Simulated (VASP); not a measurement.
Here is a VASP 6.6.1 calculation.

Contents of INCAR:

```
SYSTEM = Be2ZnI4
  PREC = Accurate
  ENCUT = 520
  EDIFF = 1E-6
  ISMEAR = -1
  SIGMA = 0.1
  LREAL = .FALSE.
  LASPH = .TRUE.
  NELM = 120
  ALGO = Normal
  ISIF = 2
  LWAVE = .FALSE.
  LCHARG = .FALSE.
  GGA = B5
  ALDAX = 1.0
  AGGAX = 1.0
  AGGAC = 1.0
  ALDAC = 0.0
  NBANDS = 31
  NELECT = 43.0
  GGA_COMPAT = .FALSE.
```

KPOINTS

```
Automatic mesh
0
Gamma
  4 4 3
  0 0.5 0
```

File POSCAR:

```
Be2ZnI4
1.0
    0.0854890000     -0.1711930000      6.0779410000
    6.0171890000     -0.0225530000      0.0853470000
    2.9446710000      5.7166540000     -3.1567960000
I Be Zn
4 2 1
Direct
    0.1107820000      0.1048630000      0.2518930000
    0.8786430000      0.8798770000      0.7663950000
    0.4118650000      0.3369270000      0.7685350000
    0.6423270000      0.6674520000      0.2522570000
    0.2491760000      0.0346840000      0.9791610000
    0.7097260000      0.9791810000      0.9846790000
    0.3510020000      0.9050650000      0.7189230000
```

Potentials or basis: VASP PAW PBE potentials, release 64 (I, Be, Zn).

The run is started by

```bash
$ cat potpaw_PBE.64/I/POTCAR potpaw_PBE.64/Be/POTCAR potpaw_PBE.64/Zn/POTCAR > POTCAR
$ mpirun -np 1 vasp_std > vasp.out
```

Estimate the largest force.

2.669 eV/Å.

Forces in eV/Å, atoms in the order of the input:
```
I   -0.110 -1.261  0.475
I    0.135  0.020  0.444
I    2.128 -1.101 -1.174
I   -0.333  0.769 -0.617
Be  -0.199  0.862 -0.521
Be  -0.349  1.163  1.611
Zn  -1.272 -0.451 -0.219
```

Caveat: the cell carries a net charge on a neutralising background, which shifts energy and pressure; the PAW data sets were made with another functional, which shifts forces and pressure a little; an odd number of electrons without spin polarisation forces a metal; a magnetic or distorted state may lie lower.

The BLYP single point behind this (7 atoms in its input) needed 6.6 min of wall time on one MPI rank of Intel Xeon (Emerald Rapids). The host was shared, so the time is rough.
